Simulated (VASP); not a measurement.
# Ru (Cmcm) in VASP: notebook, part 2 of 2

VASP 6.6.1.

### 3 Single point, PBEsol (atoms displaced along a vibrational mode, the cell strained)

INCAR reads:

```
SYSTEM = Ru
  ALGO = Fast
  EDIFF = 1E-7
  ENCUT = 520
  GGA = PS
  ISIF = 2
  ISMEAR = 0
  LASPH = .TRUE.
  LCHARG = .FALSE.
  LREAL = .FALSE.
  LWAVE = .FALSE.
  NBANDS = 21
  NELM = 60
  PREC = Accurate
  SIGMA = 0.15
```

KPOINTS reads:

```
k-points
0
G
  18 18 10
  0 0 0
```

POSCAR reads:

```
Ru
1.0
    2.7972721434      0.0000000000      0.0000000000
   -1.3986360717      2.4225087375      0.0000000000
    0.0000000000      0.0000000000      4.2523798378
Ru
2
Direct
    0.3433576522      0.6867153044      0.2500000000
    0.6566423478      0.3132846956      0.7500000000
```

Potentials or basis: VASP PAW PBE potentials, release 64 (Ru_pv).

Command:

```sh
$ cat potpaw_PBE.64/Ru_pv/POTCAR > POTCAR
$ mpirun -np 1 vasp_std > vasp.out
```

OUTCAR:

```text
SYSTEM = Ru
   EDIFF = 1E-7
   ENCUT = 520
   GGA = PS
   ISIF = 2
   ISMEAR = 0
   LASPH = .TRUE.
   LREAL = .FALSE.
   NELM = 60
   PREC = Accurate

 ion  position               nearest neighbor table
   1  0.343  0.687  0.250-   2 2.61   2 2.61   2 2.70   2 2.70   2 2.70   2 2.70
   2  0.657  0.313  0.750-   1 2.61   1 2.61   1 2.70   1 2.70   1 2.70   1 2.70

  LATTYP: Found a hexagonal cell.
 ALAT       =     2.7972721434
 C/A-ratio  =     1.5201881046

  Lattice vectors:

 A1 = (   2.7972721434,   0.0000000000,   0.0000000000)
 A2 = (  -1.3986360717,   2.4225087375,   0.0000000000)
 A3 = (   0.0000000000,   0.0000000000,   4.2523798378)

Analysis of symmetry for initial positions (statically):
=====================================================================
 Subroutine PRICEL returns:
 Original cell was already a primitive cell.

 Routine SETGRP: Setting up the symmetry group for a
 hexagonal supercell.

 Subroutine GETGRP returns: Found  8 space group operations
 (whereof  4 operations were pure point group operations)
 out of a pool of 24 trial point group operations.

The static configuration has the point symmetry C_2h.
 The point group associated with its full space group is D_2h.

Analysis of symmetry for dynamics (positions and initial velocities):
=====================================================================
 Subroutine PRICEL returns:
 Original cell was already a primitive cell.

 Routine SETGRP: Setting up the symmetry group for a
 hexagonal supercell.

 Subroutine GETGRP returns: Found  8 space group operations
 (whereof  4 operations were pure point group operations)
 out of a pool of 24 trial point group operations.

The dynamic configuration has the point symmetry C_2h.
 The point group associated with its full space group is D_2h.

 Subroutine INISYM returns: Found  8 space group operations
 (whereof  4 operations are pure point group operations),
 and found     1 'primitive' translations

----------------------------------------------------------------------------------------

                                     Primitive cell

  volume of cell :      28.8159

  direct lattice vectors                    reciprocal lattice vectors
     2.797272143  0.000000000  0.000000000     0.357491137  0.206397604  0.000000000
    -1.398636072  2.422508737  0.000000000     0.000000000  0.412795209  0.000000000
     0.000000000  0.000000000  4.252379838     0.000000000  0.000000000  0.235162436

  length of vectors
     2.797272143  2.797272143  4.252379838     0.412795209  0.412795209  0.235162436

  position of ions in fractional coordinates (direct lattice)
     0.343357652  0.686715304  0.250000000
     0.656642348  0.313284696  0.750000000

  ion indices of the primitive-cell ions
   primitive index   ion index
                 1           1
                 2           2

----------------------------------------------------------------------------------------

 KPOINTS: k-points

Automatic generation of k-mesh.
 Grid dimensions read from file:
 generate k-points for:   18   18   10

 Generating k-lattice:

  Cartesian coordinates                     Fractional coordinates (reciprocal lattice)
     0.019860619  0.011466534  0.000000000     0.055555556 -0.000000000  0.000000000
     0.000000000  0.022933067  0.000000000     0.000000000  0.055555556  0.000000000
     0.000000000  0.000000000  0.023516244     0.000000000  0.000000000  0.100000000

  Length of vectors
     0.022933067  0.022933067  0.023516244

  Shift w.r.t. Gamma in fractional coordinates (k-lattice)
     0.000000000  0.000000000  0.000000000

 Subroutine IBZKPT returns following result:
 ===========================================

 Found    546 irreducible k-points:

 Following reciprocal coordinates:
            Coordinates               Weight
  0.000000  0.000000  0.000000      1.000000
  0.055556  0.000000  0.000000      4.000000
  0.000000  0.055556  0.000000      2.000000
  0.111111  0.000000  0.000000      4.000000
  0.000000  0.111111  0.000000      2.000000
  0.166667  0.000000  0.000000      4.000000
[... 16 lines left out ...]
 -0.055556  0.166667  0.000000      4.000000
 -0.166667  0.111111  0.000000      4.000000
 [... further k-points ...]
   k-points           NKPTS =    546   k-points in BZ     NKDIM =    546   number of bands    NBANDS=     21
   number of dos      NEDOS =    301   number of ions     NIONS =      2
   total plane-waves  NPLWV =  18432
   dimension x,y,z NGX =    24 NGY =   24 NGZ =   32
   dimension x,y,z NGXF=    48 NGYF=   48 NGZF=   64
   ions per type =               2
   NGX,Y,Z   is equivalent  to a cutoff of  14.26, 14.26, 12.51 a.u.
   NGXF,Y,Z  is equivalent  to a cutoff of  28.53, 28.53, 25.02 a.u.
 SYSTEM =  Ru
   PREC   = accura    normal or accurate (medium, high low for compatibility)
   ISTART =      0    job   : 0-new  1-cont  2-samecut
   ICHARG =      2    charge: 1-file 2-atom 10-const
   ISPIN  =      1    spin polarized calculation?
   LNONCOLLINEAR =      F non collinear calculations
   LSORBIT =      F    spin-orbit coupling
   LASPH  =      T    aspherical Exc in radial PAW
   ENCUT  =  520.0 eV  38.22 Ry    6.18 a.u.   5.20  5.20  7.91*2*pi/ulx,y,z
   NELM   =     60;   NELMIN=  2; NELMDL= -5     # of ELM steps
   EDIFF  = 0.1E-06   stopping-criterion for ELM
   LREAL  =      F    real-space projection
   EDIFFG = 0.1E-05   stopping-criterion for IOM
   NSW    =      0    number of steps for IOM
   IBRION =     -1    ionic relax: 0-MD 1-quasi-New 2-CG
   NFREE  =      0    steps in history (QN), initial steepest desc. (CG)
   ISIF   =      2    stress and relaxation
   ISYM   =      2    0-nonsym 1-usesym 2-fastsym
   POTIM  = 0.5000    time-step for ionic-motion
   TEBEG  =    0.0;   TEEND  =   0.0 temperature during run
   PSTRESS=    0.0 pullay stress
   NELECT =      28.0000    total number of electrons
   NUPDOWN=      -1.0000    fix difference up-down
   EMIN   =  10.00;   EMAX   =-10.00  energy-range for DOS
   EFERMI =   0.00;   METHOD = LEGACY
   ISMEAR =     0;   SIGMA  =   0.15  broadening in eV -4-tet -1-fermi 0-gaus
   EFERMI_NEDOS =   21; number of points for ismear=-14 and -15
   IALGO  =     68    algorithm
   IMIX   =      4    mixing-type and parameters
     AMIX     =   0.40;   BMIX     =  1.00
     AMIX_MAG =   1.60;   BMIX_MAG =  1.00
  volume/ion in A,a.u.               =      14.41        97.23
  Fermi-wavevector in a.u.,A,eV,Ry     =   1.621499  3.064190 35.773260  2.629260
  Thomas-Fermi vector in A             =   2.715265
   LORBIT       =      0    0 simple, 1 ext, 2 COOP (PROOUT), +10 PAW based schemes
   GGA     = PS    functional components
   LHFCALC =     F    Hartree Fock is set to
   AEXX    =    0.0000 exact exchange contribution
   IVDW    =     0    specifies the selected vdW correction
   LEPSILON=     F    determine dielectric tensor
   LRPA    =     F    only Hartree local field effects (RPA)
 non-spin polarized calculation
 RMM-DIIS sequential band-by-band and
 Gauss-broadening in eV      SIGMA  =   0.15
  energy-cutoff  :      520.00
  volume of cell :       28.82
 maximum number of plane-waves:       793
 NGX is ok and might be reduce to    24

 number of electron      27.9999999 magnetization

 Free energy of the ion-electron system (eV)
  ---------------------------------------------------
  ext. energy  EPLUGINS =         0.00000000
  ---------------------------------------------------
  free energy    TOTEN  =       -20.13076529 eV

  energy without entropy =      -20.10911844  energy(sigma->0) =      -20.11994186

 E-fermi :  11.6621     XC(G=0): -13.9108

 val. band max:       11.6600600144   @ k =  -0.1111   0.2778   0.3000
 cond. band min:      11.6632513529   @ k =  -0.2222   0.1111   0.3000
 fundamental gap:      0.0031913385
 Fermi energy:        11.6621215001

 k-point     1 :       0.0000    0.0000    0.0000
  band No.  band energies     occupation
      1     -31.8004      2.00000
      2     -31.0478      2.00000
      3     -30.9775      2.00000
      4     -30.8464      2.00000
      5     -30.8331      2.00000
      6     -30.7619      2.00000
[... 13 lines left out ...]
     20      22.0110      0.00000
     21      22.0529      0.00000
[... 529 lines left out ...]
 k-point    24 :      -0.1667    0.1111    0.0000
  band No.  band energies     occupation
      1     -31.7453      2.00000
      2     -31.1006      2.00000
      3     -31.0684      2.00000
      4     -30.9517      2.00000
      5     -30.8510      2.00000
      6     -30.7911      2.00000
[... 13 lines left out ...]
     20      22.0107      0.00000
     21      22.0409      0.00000

 [... further k-points ...]

------------------------ aborting loop because EDIFF is reached ----------------------------------------

  FORCE on cell =-STRESS in cart. coord.  units (eV):
  Direction    XX          YY          ZZ          XY          YZ          ZX
  --------------------------------------------------------------------------------------
  -------------------------------------------------------------------------------------
  Total       -4.7877959     -4.4348892     -2.2729508      0.0000000      0.0000000      0.0000000
  in kB     -266.2036981   -246.5819214   -126.3771325      0.0000000      0.0000000      0.0000000
  external PRESSURE =    -213.0542506 kB  Pullay stress =       0.0000000 kB

 VOLUME and BASIS-vectors are now :
 -----------------------------------------------------------------------------
  energy-cutoff  :      520.00
  volume of cell :       28.82
      direct lattice vectors                 reciprocal lattice vectors
     2.797272143  0.000000000  0.000000000     0.357491137  0.206397604  0.000000000
    -1.398636072  2.422508737  0.000000000     0.000000000  0.412795209  0.000000000
     0.000000000  0.000000000  4.252379838     0.000000000  0.000000000  0.235162436

 POSITION                                       TOTAL-FORCE (eV/Angst)
 -----------------------------------------------------------------------------------
     -0.00000      1.66357      1.06309         0.000000     -0.593215     -0.000000
      1.39864      0.75893      3.18928         0.000000      0.593215      0.000000
 -----------------------------------------------------------------------------------
    total drift:                                0.000000     -0.000000      0.000000

  FREE ENERGIE OF THE ION-ELECTRON SYSTEM (eV)
  ---------------------------------------------------
  free  energy   TOTEN  =       -20.1307652855 eV

  energy  without entropy=      -20.1091184385  energy(sigma->0) =      -20.11994186
```

stdout:

```text
POSCAR found type information on POSCAR Ru
 POSCAR found :  1 types and       2 ions
 scaLAPACK will be used
 -----------------------------------------------------------------------------
|                                                                             |
|                                                                             |
|     You enforced a specific xc type in the INCAR file but a different       |
|     I HOPE YOU KNOW WHAT YOU ARE DOING!                                     |
|                                                                             |
 -----------------------------------------------------------------------------

 LDA part: xc-table for (Slater+PW92), standard interpolation
 POSCAR, INCAR and KPOINTS ok, starting setup
 FFT: planning ... GRIDC
 FFT: planning ... GRID_SOFT
 FFT: planning ... GRID
 WAVECAR not read
 entering main loop
WARNING in EDDRMM: call to ZHEGV failed, returncode =   6  3     21
WARNING in EDDRMM: call to ZHEGV failed, returncode =   8  4     20
WARNING in EDDRMM: call to ZHEGV failed, returncode =   8  4     21
```

It took 1.7 min on 1 thread of Intel Xeon 6975P-C (Granite Rapids), shared host; peak memory 0.35 GiB.

What came out:

```
Free energy            : -20.1308 eV
Pressure               : -21.3 GPa
Largest force          : 0.593 eV/Å
Band gap on the k mesh : zero (bands 14 and 15 overlap by 2.67 eV)
```

Forces in eV/Å, atoms in the order of the input:
```
Ru   0.000 -0.593  0.000
Ru   0.000  0.593  0.000
```

Levels at points of the mesh, in eV from the Fermi level:
```csv
k point,band 12,band 13,band 14,band 15,band 16,band 17
"(0.00, 0.00, 0.00)",-1.84,-1.82,-1.48,-1.26,0.74,1.38
"(0.50, 0.00, 0.00)",-1.54,-1.23,1.11,1.47,1.87,3.48
"(0.00, 0.50, 0.00)",-2.09,-1.28,0.97,1.61,1.81,3.92
"(0.00, 0.00, 0.50)",-2.63,-2.36,-2.36,0.40,0.40,0.63
"(0.50, 0.00, 0.50)",-1.11,0.23,0.23,1.36,1.36,3.26
"(0.00, 0.50, 0.50)",-1.08,0.67,0.67,1.33,1.33,2.77
```

Caveat: the cell differs from its parent crystal (atoms displaced along a vibrational mode, the cell strained); the stress differs along the axes, from -27 to -13 GPa; the PAW data sets were made with another functional, which shifts forces and pressure a little.
